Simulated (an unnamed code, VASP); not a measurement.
## Ge in VASP and in the unnamed code

INCAR

```
ALGO     = Normal         # electronic algorithm
EDIFF    = 1E-7           # SCF threshold, eV
EDIFFG   = -0.01          # ionic threshold
ENCUT    = 600            # plane-wave cutoff, eV
GGA      = PS             # functional
IBRION   = 2              # ionic algorithm
ISIF     = 3              # what is computed and relaxed
ISMEAR   = -1             # smearing method
LASPH    = T              # aspherical terms in the spheres
LCHARG   = F              # write CHGCAR
LREAL    = F              # projectors in reciprocal space
LWAVE    = F              # write WAVECAR
NELM     = 60             # most SCF steps
NSW      = 60             # ionic steps
PREC     = Accurate       # precision mode
SIGMA    = 0.05           # smearing width, eV
```

KPOINTS

```
k-points
0
Gamma
  8 8 4
```

Contents of POSCAR:

```
Ge
1.0
    3.9975858431      0.0000000000      0.0000000000
   -1.9987929216      3.4620108940      0.0000000000
    0.0000000000      0.0000000000      6.5993779500
Ge
4
Direct
    0.3333333333      0.6666666667      0.9370987500
    0.6666666667      0.3333333333      0.4370987500
    0.3333333333      0.6666666667      0.5629012500
    0.6666666667      0.3333333333      0.0629012500
```

File input.yaml:

```yaml
crystal:
  lattice:
    - [3.9975858431, 0.0, 0.0]
    - [-1.9987929216, 3.462010894, 0.0]
    - [0.0, 0.0, 6.59937795]
  atoms:
    - { symbol: Ge, position: [0.3333333333, 0.6666666667, 0.93709875] }
    - { symbol: Ge, position: [0.6666666667, 0.3333333333, 0.43709875] }
    - { symbol: Ge, position: [0.3333333333, 0.6666666667, 0.56290125] }
    - { symbol: Ge, position: [0.6666666667, 0.3333333333, 0.06290125] }
hamiltonian:
  xc: pbesol
  pseudopotentials: { kind: paw }
kpoints:
  mp_grid: { grid: [8, 8, 4] }
scf:
  occupations: { method: fermi_dirac, width: 0.05 }
output:
  forces: true
  stress: true
  eigenvalues: true
relax:
  f_tol: 0.01
  max_steps: 40
  cell: { stress_tol: 0.05 }
```

Alike in both runs: task relaxation of cell and atoms; functional PBEsol; k mesh 8 × 8 × 4; occupations fermi-dirac, width 0.05 eV; no spin polarisation.

|  | VASP | unnamed code |
| --- | --- | --- |
| version | VASP 6.6.1 | unnamed code |
| potentials or method | VASP PAW PBE potentials, release 64 (Ge_d) | unnamed-code PAW |
| plane-wave cutoff (eV) | 600 | 420 |
| valence electrons in the cell | 56 | 56 |

|  | VASP | unnamed code | unnamed code less VASP |
| --- | --- | --- | --- |
| gap on the k mesh at the Fermi level, each at its own relaxed structure (eV) | 0.07 | 0.07 | +0.003 |
| relaxed volume (Å³/atom) | 22.80 | 22.82 | +0.020 |
| relaxed length of the cell vector where the two differ most in proportion (Å) | 3.999 | 4.000 | +0.0017 |

VASP's potentials were made for PBE, not for PBEsol.

Noted on the unnamed code's run: the plane-wave basis is chosen anew once the cell has moved, so the energies of steps on either side of that aren't comparable.

How long it took:

|  | VASP | unnamed code |
| --- | --- | --- |
| wall time | not given | 11 s |
| run on | 1 core | 1 thread |
| processor | Intel Xeon 8259CL | Intel Xeon at 2.3 GHz |
| launch command | `mpirun -np 1 vasp_std > vasp.out` | `dft run input.yaml --threads 1 --pin off --max-ram 3584MiB --backend cpu --events-out ev --progress --plain --runs-dir out` |

Each run was timed once on a shared host, so it is rough. The unnamed code's time covers its whole relaxation, of 4 steps. The unnamed code was a development build.
